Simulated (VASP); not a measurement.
# MgO (P4/mmm) in VASP: notebook

Runs on MgO. Level: PBE. Tasks: single point, relaxation of cell and atoms.

All numbers are computed with VASP 6.6.1; they aren't measurements. Logs are shortened: lines on timing, memory, paths and dates and some standing lists are left out, and cuts for length are marked.

## Step 1: The cell of the first run

It takes space group P4/mmm (No. 123, tetragonal). Conventional cell: a = 3.642 Å, b = 3.642 Å, c = 2.414 Å, α = 90.00°, β = 90.00°, γ = 90.00°. Within 3.2 Å of Mg (site symmetry 4/mmm) lie 2 Mg at 2.41 Å and 4 O at 2.58 Å. O (site symmetry 4/mmm) has 2 O at 2.41 Å and 4 Mg at 2.58 Å within 3.2 Å.

The cell was generated, and may not be a known phase.

## Step 2: Single point, PBE, collinear spin, ferromagnetic start

INCAR

```
PREC     = Accurate       # precision mode
ENCUT    = 840            # plane-wave cutoff, eV
EDIFF    = 1E-6           # SCF threshold, eV
ISMEAR   = 0              # smearing method
SIGMA    = 0.1            # smearing width, eV
LREAL    = F              # projectors in reciprocal space
LASPH    = T              # aspherical terms in the spheres
NELM     = 200            # most SCF steps
ALGO     = Normal         # electronic algorithm
ISIF     = 2              # what is computed and relaxed
LWAVE    = F              # write WAVECAR
LCHARG   = F              # write CHGCAR
ISPIN    = 2              # spin polarisation
MAGMOM   = 0 1            # initial moments
LORBIT   = 11             # projections on sites
GGA      = PE             # functional
NBANDS   = 19             # bands
GGA_COMPAT= F
```

KPOINTS

```
Automatic mesh
0
Gamma
  6 6 8
```

POSCAR

```
MgO
1.0
    3.6416115100      0.0000000000      0.0000000000
    0.0000000000      3.6416115100      0.0000000000
    0.0000000000      0.0000000000      2.4136713000
Mg O
1 1
Direct
    0.5000000000      0.5000000000      0.0000000000
    0.0000000000      0.0000000000      0.0000000000
```

Potentials or basis: VASP PAW PBE potentials, release 64 (Mg_sv, O).

The run is started by

```
$ cat potpaw_PBE.64/Mg_sv/POTCAR potpaw_PBE.64/O/POTCAR > POTCAR
$ mpirun -np 1 vasp_std > vasp.out
```

OUTCAR:

```text
PREC = Accurate
   ENCUT = 840
   EDIFF = 1E-6
   ISMEAR = 0
   LREAL = F
   LASPH = T
   NELM = 200
   ISIF = 2
   ISPIN = 2
   LORBIT = 11
   GGA = PE

 ion  position               nearest neighbor table
   1  0.500  0.500  0.000-
   2  0.000  0.000  0.000-

  LATTYP: Found a simple tetragonal cell.
 ALAT       =     3.6416115100
 C/A-ratio  =     0.6628030731

  Lattice vectors:

 A1 = (   3.6416115100,   0.0000000000,   0.0000000000)
 A2 = (   0.0000000000,   3.6416115100,   0.0000000000)
 A3 = (   0.0000000000,   0.0000000000,   2.4136713000)

Analysis of symmetry for initial positions (statically):
=====================================================================
 Subroutine PRICEL returns:
 Original cell was already a primitive cell.

 Routine SETGRP: Setting up the symmetry group for a
 simple tetragonal supercell.

 Subroutine GETGRP returns: Found 16 space group operations
 (whereof 16 operations were pure point group operations)
 out of a pool of 16 trial point group operations.

The static configuration has the point symmetry D_4h.

Analysis of symmetry for dynamics (positions and initial velocities):
=====================================================================
 Subroutine PRICEL returns:
 Original cell was already a primitive cell.

 Routine SETGRP: Setting up the symmetry group for a
 simple tetragonal supercell.

 Subroutine GETGRP returns: Found 16 space group operations
 (whereof 16 operations were pure point group operations)
 out of a pool of 16 trial point group operations.

The dynamic configuration has the point symmetry D_4h.

Analysis of structural, dynamic, and magnetic symmetry:
=====================================================================
 Subroutine PRICEL returns:
 Original cell was already a primitive cell.

 Routine SETGRP: Setting up the symmetry group for a
 simple tetragonal supercell.

 Subroutine GETGRP returns: Found 16 space group operations
 (whereof 16 operations were pure point group operations)
 out of a pool of 16 trial point group operations.

The overall configuration has the point symmetry D_4h.

 Subroutine INISYM returns: Found 16 space group operations
 (whereof 16 operations are pure point group operations),
 and found     1 'primitive' translations

----------------------------------------------------------------------------------------

                                     Primitive cell

  volume of cell :      32.0085

  direct lattice vectors                    reciprocal lattice vectors
     3.641611510  0.000000000  0.000000000     0.274603701  0.000000000  0.000000000
     0.000000000  3.641611510  0.000000000     0.000000000  0.274603701  0.000000000
     0.000000000  0.000000000  2.413671300     0.000000000  0.000000000  0.414306621

  length of vectors
     3.641611510  3.641611510  2.413671300     0.274603701  0.274603701  0.414306621

  position of ions in fractional coordinates (direct lattice)
     0.500000000  0.500000000  0.000000000
     0.000000000  0.000000000  0.000000000

  ion indices of the primitive-cell ions
   primitive index   ion index
                 1           1
                 2           2

----------------------------------------------------------------------------------------

 KPOINTS: Automatic mesh

Automatic generation of k-mesh.
 Grid dimensions read from file:
 generate k-points for:    6    6    8

 Generating k-lattice:

  Cartesian coordinates                     Fractional coordinates (reciprocal lattice)
     0.045767284  0.000000000  0.000000000     0.166666667  0.000000000  0.000000000
     0.000000000  0.045767284  0.000000000     0.000000000  0.166666667  0.000000000
     0.000000000  0.000000000  0.051788328     0.000000000  0.000000000  0.125000000

  Length of vectors
     0.045767284  0.045767284  0.051788328

  Shift w.r.t. Gamma in fractional coordinates (k-lattice)
     0.000000000  0.000000000  0.000000000

 Subroutine IBZKPT returns following result:
 ===========================================

 Found     50 irreducible k-points:

 Following reciprocal coordinates:
            Coordinates               Weight
  0.000000  0.000000  0.000000      1.000000
  0.166667  0.000000  0.000000      4.000000
  0.333333  0.000000  0.000000      4.000000
  0.500000  0.000000  0.000000      2.000000
  0.166667  0.166667  0.000000      4.000000
  0.333333  0.166667  0.000000      8.000000
[... 16 lines left out ...]
  0.333333  0.000000  0.250000      8.000000
  0.500000  0.000000  0.250000      4.000000
 [... further k-points ...]
   k-points           NKPTS =     50   k-points in BZ     NKDIM =     50   number of bands    NBANDS=     19
   number of dos      NEDOS =    301   number of ions     NIONS =      2
   total plane-waves  NPLWV =  31104
   dimension x,y,z NGX =    36 NGY =   36 NGZ =   24
   dimension x,y,z NGXF=    72 NGYF=   72 NGZF=   48
   ions per type =               1   1
   NGX,Y,Z   is equivalent  to a cutoff of  16.43, 16.43, 16.53 a.u.
   NGXF,Y,Z  is equivalent  to a cutoff of  32.87, 32.87, 33.06 a.u.
 SYSTEM =  unknown system
   PREC   = accura    normal or accurate (medium, high low for compatibility)
   ISTART =      0    job   : 0-new  1-cont  2-samecut
   ICHARG =      2    charge: 1-file 2-atom 10-const
   ISPIN  =      2    spin polarized calculation?
   LNONCOLLINEAR =      F non collinear calculations
   LSORBIT =      F    spin-orbit coupling
   LASPH  =      T    aspherical Exc in radial PAW
   ENCUT  =  840.0 eV  61.74 Ry    7.86 a.u.   8.61  8.61  5.70*2*pi/ulx,y,z
   NELM   =    200;   NELMIN=  2; NELMDL= -5     # of ELM steps
   EDIFF  = 0.1E-05   stopping-criterion for ELM
   LREAL  =      F    real-space projection
   EDIFFG = 0.1E-04   stopping-criterion for IOM
   NSW    =      0    number of steps for IOM
   IBRION =     -1    ionic relax: 0-MD 1-quasi-New 2-CG
   NFREE  =      0    steps in history (QN), initial steepest desc. (CG)
   ISIF   =      2    stress and relaxation
   ISYM   =      2    0-nonsym 1-usesym 2-fastsym
   POTIM  = 0.5000    time-step for ionic-motion
   TEBEG  =    0.0;   TEEND  =   0.0 temperature during run
   PSTRESS=    0.0 pullay stress
   NELECT =      16.0000    total number of electrons
   NUPDOWN=      -1.0000    fix difference up-down
   EMIN   =  10.00;   EMAX   =-10.00  energy-range for DOS
   EFERMI =   0.00;   METHOD = LEGACY
   ISMEAR =     0;   SIGMA  =   0.10  broadening in eV -4-tet -1-fermi 0-gaus
   EFERMI_NEDOS =   21; number of points for ismear=-14 and -15
   IALGO  =     38    algorithm
   IMIX   =      4    mixing-type and parameters
     AMIX     =   0.40;   BMIX     =  1.00
     AMIX_MAG =   1.60;   BMIX_MAG =  1.00
  volume/ion in A,a.u.               =      16.00       108.00
  Fermi-wavevector in a.u.,A,eV,Ry     =   1.299251  2.455228 22.967356  1.688053
  Thomas-Fermi vector in A             =   2.430527
   LORBIT       =     11    0 simple, 1 ext, 2 COOP (PROOUT), +10 PAW based schemes
   GGA     = PE    functional components
   LHFCALC =     F    Hartree Fock is set to
   AEXX    =    0.0000 exact exchange contribution
   IVDW    =     0    specifies the selected vdW correction
   LEPSILON=     F    determine dielectric tensor
   LRPA    =     F    only Hartree local field effects (RPA)
 spin polarized calculation
 Gauss-broadening in eV      SIGMA  =   0.10
  energy-cutoff  :      840.00
  volume of cell :       32.01
 maximum number of plane-waves:      1788
 NGX is ok and might be reduce to    36

 number of electron      16.0000009 magnetization       0.0010144

 number of electron      16.0000009 magnetization      -0.0032371

 Free energy of the ion-electron system (eV)
  ---------------------------------------------------
  ext. energy  EPLUGINS =         0.00000000
  ---------------------------------------------------
  free energy    TOTEN  =        -6.71637060 eV

  energy without entropy =       -6.71186259  energy(sigma->0) =       -6.71411659

 E-fermi :   1.8231     XC(G=0):  -9.1555

 val. band max:        1.7821550192   @ k =   0.5000   0.5000   0.1250
 cond. band min:       1.8801346835   @ k =   0.1667   0.0000   0.2500
 fundamental gap:      0.0979796643
 Fermi energy:         1.8230966760

 spin component 1

 k-point     1 :       0.0000    0.0000    0.0000
  band No.  band energies     occupation
      1     -75.1170      1.00000
      2     -41.8850      1.00000
      3     -41.7954      1.00000
      4     -41.7954      1.00000
      5     -15.5539      1.00000
      6      -1.2787      1.00000
[... 11 lines left out ...]
     18      24.3250      0.00000
     19      27.5846      0.00000

 k-point     2 :       0.1667    0.0000    0.0000
  band No.  band energies     occupation
      1     -75.1169      1.00000
      2     -41.8849      1.00000
      3     -41.7963      1.00000
      4     -41.7954      1.00000
      5     -15.5173      1.00000
      6      -2.3559      1.00000
[... 11 lines left out ...]
     18      25.1154      0.00000
     19      26.9179      0.00000

 k-point     3 :       0.3333    0.0000    0.0000
  band No.  band energies     occupation
      1     -75.1168      1.00000
      2     -41.8849      1.00000
      3     -41.7979      1.00000
      4     -41.7953      1.00000
      5     -15.4424      1.00000
      6      -3.2772      1.00000
[... 434 lines left out ...]
      1     -75.0985      1.00000
      2     -42.0213      1.00000
      3     -41.7829      1.00000
      4     -41.7805      1.00000
      5     -14.8857      1.00000
      6      -2.1657      1.00000
[... 11 lines left out ...]
     18      22.5262      0.00000
     19      24.6744      0.00000

 k-point    24 :       0.5000    0.0000    0.2500
  band No.  band energies     occupation
      1     -75.0986      1.00000
      2     -42.0212      1.00000
      3     -41.7836      1.00000
      4     -41.7805      1.00000
      5     -14.8550      1.00000
      6      -2.4442      1.00000
[... 11 lines left out ...]
     18      21.0883      0.00000
     19      24.6816      0.00000

 [... further k-points ...]

 spin component 2

 k-point     1 :       0.0000    0.0000    0.0000
  band No.  band energies     occupation
      1     -75.1167      1.00000
      2     -41.8847      1.00000
      3     -41.7952      1.00000
      4     -41.7952      1.00000
      5     -15.5617      1.00000
      6      -1.2759      1.00000
[... 11 lines left out ...]
     18      24.3253      0.00000
     19      27.5858      0.00000

 k-point     2 :       0.1667    0.0000    0.0000
  band No.  band energies     occupation
      1     -75.1167      1.00000
      2     -41.8846      1.00000
      3     -41.7960      1.00000
      4     -41.7952      1.00000
      5     -15.5251      1.00000
      6      -2.3552      1.00000
[... 11 lines left out ...]
     18      25.1159      0.00000
     19      26.9190      0.00000

 k-point     3 :       0.3333    0.0000    0.0000
  band No.  band energies     occupation
      1     -75.1166      1.00000
      2     -41.8845      1.00000
      3     -41.7977      1.00000
      4     -41.7950      1.00000
      5     -15.4503      1.00000
      6      -3.2766      1.00000
[... 434 lines left out ...]
      1     -75.0983      1.00000
      2     -42.0209      1.00000
      3     -41.7827      1.00000
      4     -41.7803      1.00000
      5     -14.8938      1.00000
      6      -2.1659      1.00000
[... 11 lines left out ...]
     18      22.5250      0.00000
     19      24.6745      0.00000

 k-point    24 :       0.5000    0.0000    0.2500
  band No.  band energies     occupation
      1     -75.0983      1.00000
      2     -42.0208      1.00000
      3     -41.7834      1.00000
      4     -41.7802      1.00000
      5     -14.8631      1.00000
      6      -2.4441      1.00000
[... 11 lines left out ...]
     18      21.0902      0.00000
     19      24.6799      0.00000

 [... further k-points ...]

------------------------ aborting loop because EDIFF is reached ----------------------------------------

  FORCE on cell =-STRESS in cart. coord.  units (eV):
  Direction    XX          YY          ZZ          XY          YZ          ZX
  --------------------------------------------------------------------------------------
  -------------------------------------------------------------------------------------
  Total       -6.6345803     -6.6345803      7.0564578      0.0000000      0.0000000      0.0000000
  in kB     -332.0922062   -332.0922062    353.2091757      0.0000000      0.0000000      0.0000000
  external PRESSURE =    -103.6584122 kB  Pullay stress =       0.0000000 kB

 VOLUME and BASIS-vectors are now :
 -----------------------------------------------------------------------------
  energy-cutoff  :      840.00
  volume of cell :       32.01
      direct lattice vectors                 reciprocal lattice vectors
     3.641611510  0.000000000  0.000000000     0.274603701  0.000000000  0.000000000
     0.000000000  3.641611510  0.000000000     0.000000000  0.274603701  0.000000000
     0.000000000  0.000000000  2.413671300     0.000000000  0.000000000  0.414306621

 POSITION                                       TOTAL-FORCE (eV/Angst)
 -----------------------------------------------------------------------------------
      1.82081      1.82081      0.00000         0.000000      0.000000      0.000000
      0.00000      0.00000      0.00000         0.000000      0.000000      0.000000
 -----------------------------------------------------------------------------------
    total drift:                                0.000000      0.000000      0.000000

  FREE ENERGIE OF THE ION-ELECTRON SYSTEM (eV)
  ---------------------------------------------------
  free  energy   TOTEN  =        -6.7163706009 eV

  energy  without entropy=       -6.7118625851  energy(sigma->0) =       -6.71411659

 total charge

# of ion       s       p       d       tot
------------------------------------------
    1        2.122   5.961   0.011   8.093
    2        1.596   3.160   0.000   4.756
--------------------------------------------------
tot          3.718   9.120   0.011  12.849

 magnetization (x)

# of ion       s       p       d       tot
------------------------------------------
    1        0.000   0.000   0.000   0.000
    2       -0.000  -0.005   0.000  -0.005
--------------------------------------------------
tot          0.000  -0.005   0.000  -0.005
```

It took 57 s on 1 thread of Intel Xeon 6975P-C (Granite Rapids), shared host; peak memory 0.25 GiB.

What came out:

```yaml
Free_energy: -6.7164 eV
Pressure: -10.4 GPa
Band_gap_on_the_k_mesh: zero (filled and empty bands overlap)
Net_moment: 0.00 μB per cell
Valence_electrons_inside_the_program's_atomic_spheres: Mg 8.09; O 4.76
```

Caveat: the stress differs along the axes, from -33 to 35 GPa.

## Step 3: Relaxation of cell and atoms, PBE

This run uses another cell than the first one, of 20.34 Å³/atom.

INCAR

```
PREC = Accurate ; ENCUT = 840
EDIFF = 1E-7 ; ISMEAR = 0
SIGMA = 0.02 ; LREAL = False
LASPH = True ; NELM = 120
ALGO = Normal ; ISIF = 3
LWAVE = False ; LCHARG = False
GGA = PE ; IBRION = 2
NSW = 100 ; EDIFFG = -0.01
GGA_COMPAT = False ; NELMIN = 4
```

KPOINTS

```
Automatic mesh
0
Gamma
  10 10 6
```

POSCAR

```
MgO
1.0
    2.8290154554      0.0000000000      0.0000000000
    0.0000000000      2.8290154554      0.0000000000
    0.0000000000      0.0000000000      5.0817913739
Mg O
1 1
Direct
    0.5000000000      0.5000000000      0.0000000000
    0.0000000000      0.0000000000      0.0000000000
```

Potentials or basis: VASP PAW PBE potentials, release 64 (Mg_sv, O).

The run is started by

```
$ cat potpaw_PBE.64/Mg_sv/POTCAR potpaw_PBE.64/O/POTCAR > POTCAR
$ mpirun -np 1 vasp_std > vasp.out
```

It took 6.8 min on 1 thread of Intel Xeon Platinum 8488C (Sapphire Rapids), shared host; peak memory 0.25 GiB.

Results (log left out):

```
Free energy                           : -11.0841 eV
Relaxed volume                        : 19.32 Å³/atom
Relaxed cell                          : a = 2.831 Å, b = 2.831 Å, c = 4.821 Å, α = 90.00°, β = 90.00°, γ = 90.00°
Space group after relaxing (to 0.1 Å) : P4/mmm (No. 123)
Energy gained by relaxing             : 0.7 meV/atom
Ionic steps                           : 14
Pressure after relaxing               : -0.1 GPa
Band gap on the k mesh                : 2.20 eV (least direct gap 2.46 eV)
```

Step by step:
```
step  energy change (eV)  largest force (eV/Å)  pressure (GPa)  volume (Å³)
   1              0.0000                0.0000            0.05        40.67
   2             -0.0001                0.0000           -0.16        40.71
   3             -0.0001                0.0000           -0.11        40.70
   4             -0.0001                0.0000           -0.12        40.64
   5             -0.0002                0.0000           -0.09        40.55
   6             -0.0004                0.0000           -0.04        40.37
   7             -0.0007                0.0000            0.07        40.01
   8             -0.0010                0.0000            0.30        39.30
   9             -0.0010                0.0000            0.26        39.28
  10             -0.0011                0.0000            0.26        39.23
  11             -0.0012                0.0000            0.21        39.13
  12             -0.0014                0.0000            0.10        38.92
  13             -0.0014                0.0000           -0.13        38.50
  14             -0.0014                0.0000           -0.05        38.65
```

Final structure:
```
Mg O
1.0
     2.83129    0.00000    0.00000
     0.00000    2.83129    0.00000
     0.00000    0.00000    4.82137
Mg O
1 1
Direct
  0.50000 0.50000 0.00000
  0.00000 0.00000 0.00000
```

Levels at points of the mesh, in eV from the valence-band top:
| k point | band 6 | band 7 | band 8 | band 9 | band 10 | band 11 |
| --- | --- | --- | --- | --- | --- | --- |
| (0.00, 0.00, 0.00) | -1.70 | -0.25 | -0.25 | 2.20 | 8.88 | 10.12 |
| (0.50, 0.00, 0.00) | -3.77 | -0.76 | -0.25 | 6.92 | 7.32 | 8.19 |
| (0.50, 0.50, 0.00) | -2.74 | -2.74 | 0.00 | 8.16 | 11.90 | 11.94 |
| (0.00, 0.00, 0.50) | -2.17 | -0.25 | -0.25 | 4.82 | 4.91 | 12.36 |
| (0.50, 0.00, 0.50) | -3.72 | -0.93 | -0.24 | 5.73 | 9.12 | 9.70 |
| (0.50, 0.50, 0.50) | -2.72 | -2.72 | -0.07 | 9.26 | 10.02 | 10.02 |

The gap in the log of VASP goes by the Fermi energy; the results here count the filled bands.